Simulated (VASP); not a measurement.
# Ca (C2/c) in VASP: single point with r2SCAN

Aim: the single point of Ca with r2SCAN.

Everything below comes from runs of VASP 6.6.1. Logs are shortened: lines on timing, memory, paths and dates and some standing lists are left out, and cuts for length are marked.

## Step 1: The cell of the first run

The typed cell holds 2 atoms: a = 4.088 Å, b = 4.088 Å, c = 7.868 Å, α = 105.07°, β = 105.07°, γ = 119.94°.

This isn't the form of Ca at room conditions, which is fcc.

## Step 2: Single point, r2SCAN (48.68 Å³/atom)

Contents of POSCAR:

```
Ca
1.0
   -2.7445325379      2.2604472246      2.0170242096
    2.2604472246     -2.7445325379      2.0170242096
    5.1706308947      5.1706308947     -2.9036273475
Ca
2
Direct
    0.9579646699      0.0420353301      1.0000000000
    0.7920353301      0.2079646699      0.5000000000
```

Contents of INCAR.step1:

```
ALGO     = Normal         # electronic algorithm
EDIFF    = 1E-4           # SCF threshold, eV
ENCUT    = 520            # plane-wave cutoff, eV
GGA      = PE             # functional
ISMEAR   = -1             # smearing method
LASPH    = True           # aspherical terms in the spheres
LCHARG   = False          # write CHGCAR
LREAL    = False          # projectors in reciprocal space
LWAVE    = True           # write WAVECAR
NBANDS   = 17             # bands
NELM     = 60             # most SCF steps
PREC     = Accurate       # precision mode
SIGMA    = 0.1            # smearing width, eV
```

Contents of INCAR.step2:

```
ALGO     = Normal         # electronic algorithm
EDIFF    = 1E-6           # SCF threshold, eV
ENCUT    = 520            # plane-wave cutoff, eV
ISIF     = 2              # what is computed and relaxed
ISMEAR   = -1             # smearing method
ISTART   = 1            
LASPH    = True           # aspherical terms in the spheres
LCHARG   = False          # write CHGCAR
LMIXTAU  = True         
LREAL    = False          # projectors in reciprocal space
LWAVE    = False          # write WAVECAR
METAGGA  = R2SCAN         # meta-GGA
NBANDS   = 17             # bands
NELM     = 60             # most SCF steps
PREC     = Accurate       # precision mode
SIGMA    = 0.1            # smearing width, eV
```

Contents of KPOINTS:

```
k-points
0
Gamma
  12 12 6
```

Potentials or basis: VASP PAW PBE potentials, release 64 (Ca_sv).

On the command line:

```console
$ cat potpaw_PBE.64/Ca_sv/POTCAR > POTCAR
$ cp INCAR.step1 INCAR
$ mpirun -np 1 vasp_std > vasp.out
$ cp INCAR.step2 INCAR
$ mpirun -np 1 vasp_std > vasp.out
```

OUTCAR:

```text
EDIFF = 1E-6
   ENCUT = 520
   ISIF = 2
   ISMEAR = -1
   ISTART = 1
   LASPH = True
   LREAL = False
   METAGGA = R2SCAN
   NELM = 60
   PREC = Accurate

 ion  position               nearest neighbor table
   1  0.958  0.042  0.000-
   2  0.792  0.208  0.500-

  Warning from LATTYP: Got some problem with cell dimensions!
  Tried to take original basis but could not verify dimensions!
  LATTYP: Found a base centered monoclinic cell.
 ALAT       =     4.0917262652
 B/A-ratio  =     1.7298591843
 C/A-ratio  =     1.6431906898
 COS(beta)  =    -0.0008286810

  Lattice vectors:

 A1 = (   2.7445325379,  -2.2604472246,  -2.0170242096)
 A2 = (  -2.2604472246,   2.7445325379,  -2.0170242096)
 A3 = (   4.6865455814,   4.6865455814,   1.1304210717)

Analysis of symmetry for initial positions (statically):
=====================================================================
 Subroutine PRICEL returns:
 Original cell was already a primitive cell.

 Routine SETGRP: Setting up the symmetry group for a
 base centered monoclinic supercell.

 Subroutine GETGRP returns: Found  4 space group operations
 (whereof  2 operations were pure point group operations)
 out of a pool of  4 trial point group operations.

The static configuration has the point symmetry C_2 .
 The point group associated with its full space group is C_2h.

Analysis of symmetry for dynamics (positions and initial velocities):
=====================================================================
 Subroutine PRICEL returns:
 Original cell was already a primitive cell.

 Routine SETGRP: Setting up the symmetry group for a
 base centered monoclinic supercell.

 Subroutine GETGRP returns: Found  4 space group operations
 (whereof  2 operations were pure point group operations)
 out of a pool of  4 trial point group operations.

The dynamic configuration has the point symmetry C_2 .
 The point group associated with its full space group is C_2h.

 Subroutine INISYM returns: Found  4 space group operations
 (whereof  2 operations are pure point group operations),
 and found     1 'primitive' translations

----------------------------------------------------------------------------------------

                                     Primitive cell

  volume of cell :      97.3617

  direct lattice vectors                    reciprocal lattice vectors
    -2.744532538  2.260447225  2.017024210    -0.025268531  0.174532476  0.265801590
     2.260447225 -2.744532538  2.017024210     0.174532476 -0.025268531  0.265801590
     5.170630895  5.170630895 -2.903627348     0.103687200  0.103687200  0.024884903

  length of vectors
     4.087843829  4.087843829  7.867776018     0.318983650  0.318983650  0.148732409

  position of ions in fractional coordinates (direct lattice)
     0.957964670  0.042035330  0.000000000
     0.792035330  0.207964670  0.500000000

  ion indices of the primitive-cell ions
   primitive index   ion index
                 1           1
                 2           2

----------------------------------------------------------------------------------------

 KPOINTS: k-points

Automatic generation of k-mesh.
 Grid dimensions read from file:
 generate k-points for:   12   12    6

 Generating k-lattice:

  Cartesian coordinates                     Fractional coordinates (reciprocal lattice)
    -0.002105711  0.014544373  0.022150132     0.083333333  0.000000000  0.000000000
     0.014544373 -0.002105711  0.022150132     0.000000000  0.083333333  0.000000000
     0.017281200  0.017281200  0.004147484     0.000000000  0.000000000  0.166666667

  Length of vectors
     0.026581971  0.026581971  0.024788735

  Shift w.r.t. Gamma in fractional coordinates (k-lattice)
     0.000000000  0.000000000  0.000000000

 Subroutine IBZKPT returns following result:
 ===========================================

 Found    242 irreducible k-points:

 Following reciprocal coordinates:
            Coordinates               Weight
  0.000000  0.000000  0.000000      1.000000
  0.083333 -0.000000  0.000000      4.000000
  0.166667  0.000000  0.000000      4.000000
  0.250000  0.000000  0.000000      4.000000
  0.333333  0.000000  0.000000      4.000000
  0.416667  0.000000  0.000000      4.000000
[... 16 lines left out ...]
  0.500000  0.166667  0.000000      4.000000
 -0.416667  0.166667 -0.000000      4.000000
 [... further k-points ...]
   k-points           NKPTS =    242   k-points in BZ     NKDIM =    242   number of bands    NBANDS=     17
   number of dos      NEDOS =    301   number of ions     NIONS =      2
   total plane-waves  NPLWV =  54000
   dimension x,y,z NGX =    30 NGY =   30 NGZ =   60
   dimension x,y,z NGXF=    60 NGYF=   60 NGZF=  120
   ions per type =               2
   NGX,Y,Z   is equivalent  to a cutoff of  12.20, 12.20, 12.68 a.u.
   NGXF,Y,Z  is equivalent  to a cutoff of  24.40, 24.40, 25.36 a.u.
 SYSTEM =  unknown system
   PREC   = accura    normal or accurate (medium, high low for compatibility)
   ISTART =      1    job   : 0-new  1-cont  2-samecut
   ICHARG =      0    charge: 1-file 2-atom 10-const
   ISPIN  =      1    spin polarized calculation?
   LNONCOLLINEAR =      F non collinear calculations
   LSORBIT =      F    spin-orbit coupling
   LASPH  =      T    aspherical Exc in radial PAW
   ENCUT  =  520.0 eV  38.22 Ry    6.18 a.u.   7.60  7.60 14.63*2*pi/ulx,y,z
   NELM   =     60;   NELMIN=  2; NELMDL=  0     # of ELM steps
   EDIFF  = 0.1E-05   stopping-criterion for ELM
   LREAL  =      F    real-space projection
[... 7 lines left out ...]
   TEBEG  =    0.0;   TEEND  =   0.0 temperature during run
   PSTRESS=    0.0 pullay stress
   NELECT =      20.0000    total number of electrons
   NUPDOWN=      -1.0000    fix difference up-down
   EMIN   =  10.00;   EMAX   =-10.00  energy-range for DOS
   EFERMI =   0.00;   METHOD = LEGACY
   ISMEAR =    -1;   SIGMA  =   0.10  broadening in eV -4-tet -1-fermi 0-gaus
   EFERMI_NEDOS =   21; number of points for ismear=-14 and -15
   IALGO  =     38    algorithm
   IMIX   =      4    mixing-type and parameters
     AMIX     =   0.40;   BMIX     =  1.00
     AMIX_MAG =   1.60;   BMIX_MAG =  1.00
  volume/ion in A,a.u.               =      48.68       328.51
  Fermi-wavevector in a.u.,A,eV,Ry     =   0.965952  1.825384 12.695088  0.933063
  Thomas-Fermi vector in A             =   2.095712
   LORBIT       =      0    0 simple, 1 ext, 2 COOP (PROOUT), +10 PAW based schemes
   METAGGA = R2SCAN    functional components
   LHFCALC =     F    Hartree Fock is set to
   AEXX    =    0.0000 exact exchange contribution
   IVDW    =     0    specifies the selected vdW correction
   LEPSILON=     F    determine dielectric tensor
   LRPA    =     F    only Hartree local field effects (RPA)
 non-spin polarized calculation
  energy-cutoff  :      520.00
  volume of cell :       97.36
 maximum number of plane-waves:      2651
   NGX = 15   NGY = 15   NGZ = 29

 number of electron      19.9999994 magnetization

 Free energy of the ion-electron system (eV)
  ---------------------------------------------------
  ext. energy  EPLUGINS =         0.00000000
  ---------------------------------------------------
  free energy    TOTEN  =       -14.03504756 eV

  energy without entropy =      -13.95401299  energy(sigma->0) =      -13.99453027

 E-fermi :   1.5012     XC(G=0):  -7.7654

 val. band max:        1.5005985336   @ k =   0.3333   0.1667   0.5000
 cond. band min:       1.5039139914   @ k =   0.5000   0.3333   0.1667
 fundamental gap:      0.0033154579
 Fermi energy:         1.5012240441

 k-point     1 :       0.0000    0.0000    0.0000
  band No.  band energies     occupation
      1     -42.6498      2.00000
      2     -42.6428      2.00000
      3     -22.7710      2.00000
      4     -22.7032      2.00000
      5     -22.7031      2.00000
      6     -22.6914      2.00000
[... 9 lines left out ...]
     16       4.2390      0.00000
     17       4.6074      0.00000

 k-point     2 :       0.0833   -0.0000    0.0000
  band No.  band energies     occupation
      1     -42.6493      2.00000
      2     -42.6426      2.00000
      3     -22.7678      2.00000
      4     -22.7074      2.00000
      5     -22.7043      2.00000
      6     -22.6965      2.00000
[... 9 lines left out ...]
     16       4.2861      0.00000
     17       4.5408      0.00000

 k-point     3 :       0.1667    0.0000    0.0000
  band No.  band energies     occupation
      1     -42.6477      2.00000
      2     -42.6423      2.00000
      3     -22.7597      2.00000
      4     -22.7182      2.00000
      5     -22.7111      2.00000
      6     -22.7073      2.00000
[... 9 lines left out ...]
     16       4.3590      0.00000
     17       4.5556      0.00000

 k-point     4 :       0.2500    0.0000    0.0000
  band No.  band energies     occupation
      1     -42.6457      2.00000
      2     -42.6419      2.00000
      3     -22.7536      2.00000
      4     -22.7324      2.00000
      5     -22.7268      2.00000
      6     -22.7110      2.00000
[... 9 lines left out ...]
     16       4.5162      0.00000
     17       4.7333      0.00000

 k-point     5 :       0.3333    0.0000    0.0000
  band No.  band energies     occupation
      1     -42.6436      2.00000
      2     -42.6415      2.00000
      3     -22.7612      2.00000
      4     -22.7520      2.00000
      5     -22.7232      2.00000
      6     -22.7138      2.00000
[... 9 lines left out ...]
     16       4.6968      0.00000
     17       4.9871      0.00000

 k-point     6 :       0.4167    0.0000    0.0000
  band No.  band energies     occupation
      1     -42.6420      2.00000
      2     -42.6412      2.00000
      3     -22.7710      2.00000
      4     -22.7670      2.00000
      5     -22.7152      2.00000
      6     -22.7148      2.00000
[... 9 lines left out ...]
     16       4.6492      0.00000
     17       5.2928      0.00000
[... 281 lines left out ...]
 k-point    21 :       0.3333    0.1667    0.0000
  band No.  band energies     occupation
      1     -42.6413      2.00000
      2     -42.6413      2.00000
      3     -22.7654      2.00000
      4     -22.7653      2.00000
      5     -22.7261      2.00000
      6     -22.7261      2.00000
[... 9 lines left out ...]
     16       4.3288      0.00000
     17       5.3513      0.00000

 k-point    22 :       0.4167    0.1667    0.0000
  band No.  band energies     occupation
      1     -42.6412      2.00000
      2     -42.6408      2.00000
      3     -22.7692      2.00000
      4     -22.7659      2.00000
      5     -22.7305      2.00000
      6     -22.7252      2.00000
[... 9 lines left out ...]
     16       4.5483      0.00000
     17       5.3387      0.00000

 k-point    23 :       0.5000    0.1667    0.0000
  band No.  band energies     occupation
      1     -42.6419      2.00000
      2     -42.6407      2.00000
      3     -22.7664      2.00000
      4     -22.7607      2.00000
      5     -22.7303      2.00000
      6     -22.7218      2.00000
[... 9 lines left out ...]
     16       4.7229      0.00000
     17       5.1703      0.00000

 k-point    24 :      -0.4167    0.1667   -0.0000
  band No.  band energies     occupation
      1     -42.6433      2.00000
      2     -42.6408      2.00000
      3     -22.7583      2.00000
      4     -22.7513      2.00000
      5     -22.7280      2.00000
      6     -22.7227      2.00000
[... 9 lines left out ...]
     16       4.7151      0.00000
     17       5.1062      0.00000

 [... further k-points ...]
[... 5 lines left out ...]
  --------------------------------------------------------------------------------------
  -------------------------------------------------------------------------------------
  Total       -1.0220186     -1.0220186     -0.9737716     -0.0630500     -0.0156494     -0.0156493
  in kB      -16.8182608    -16.8182608    -16.0243126     -1.0375455     -0.2575247     -0.2575244
  external PRESSURE =     -16.5536114 kB  Pullay stress =       0.0000000 kB

 VOLUME and BASIS-vectors are now :
 -----------------------------------------------------------------------------
  energy-cutoff  :      520.00
  volume of cell :       97.36
      direct lattice vectors                 reciprocal lattice vectors
    -2.744532538  2.260447225  2.017024210    -0.025268531  0.174532476  0.265801590
     2.260447225 -2.744532538  2.017024210     0.174532476 -0.025268531  0.265801590
     5.170630895  5.170630895 -2.903627348     0.103687200  0.103687200  0.024884903

 POSITION                                       TOTAL-FORCE (eV/Angst)
 -----------------------------------------------------------------------------------
     -2.53415      2.05006      2.01702        -0.000386      0.000386      0.000000
      0.88164      3.80490      0.56521         0.000386     -0.000386     -0.000000
 -----------------------------------------------------------------------------------
    total drift:                                0.000000     -0.000000      0.000000

  FREE ENERGIE OF THE ION-ELECTRON SYSTEM (eV)
  ---------------------------------------------------
  free  energy   TOTEN  =       -14.0350475564 eV

  energy  without entropy=      -13.9540129896  energy(sigma->0) =      -13.99453027
```

Wall time 11 min (1 thread of Intel Xeon 6975P-C (Granite Rapids), shared host); peak memory 0.48 GiB.

Results:

- Free energy: -14.0350 eV
- Pressure: -1.7 GPa
- Band gap on the k mesh: zero (bands 10 and 11 overlap by 0.77 eV)

Stress tensor (GPa, compression positive):
```
-1.68 -0.10 -0.03
-0.10 -1.68 -0.03
-0.03 -0.03 -1.60
```

Caveat: the PAW data sets were made with another functional, which shifts forces and pressure a little.
